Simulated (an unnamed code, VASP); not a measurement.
YTl3Pb: VASP beside the unnamed code

```
Y Tl Pb
1.0
     5.81228    0.00000    0.00000
     0.00000    5.81228    0.00000
     0.00000    0.00000    5.81228
Y Tl Pb
1 3 1
Direct
  0.00000 0.00000 0.00000
  0.00000 0.50000 0.50000
  0.50000 0.00000 0.50000
  0.50000 0.50000 0.00000
  0.50000 0.50000 0.50000
```

Alike in both runs: functional PBE; k mesh 6 × 6 × 6; occupations gaussian, width 0.1 eV; no spin polarisation.

The unnamed code relaxed the structure, and its values are those at the end. VASP's run is a single point on that final structure, the one shown.

|  | VASP | unnamed code |
| --- | --- | --- |
| version | VASP 6.6.1 | unnamed code |
| potentials or method | VASP PAW PBE potentials, release 64 (Y_sv, Tl_d, Pb_d) | scalar-relativistic, plane waves, PAW |
| plane-wave cutoff (eV) | 520 | 420 |
| valence electrons in the cell | 64 | 64 |

|  | VASP | unnamed code | unnamed code less VASP |
| --- | --- | --- | --- |
| gap on the k mesh at the Fermi level (eV) | none | none | - |
| pressure (GPa) | 0.0 | 0.0 | +0.04 |

A gap of «none» marks a metal or a gap that the smearing closes.

Spin-orbit coupling is off throughout.

Cost of the runs:

- unnamed code: 28 s of wall time on 1 thread of an Arm Neoverse V2, started by `dft run input.yaml --threads 1 --pin off --max-ram 2560MiB --backend cpu --events-out ev --progress --plain --runs-dir out`.

Each time is that of a single run on a shared host, so it is rough. The unnamed code's time covers its whole relaxation, of 4 steps. The unnamed code was a development build.
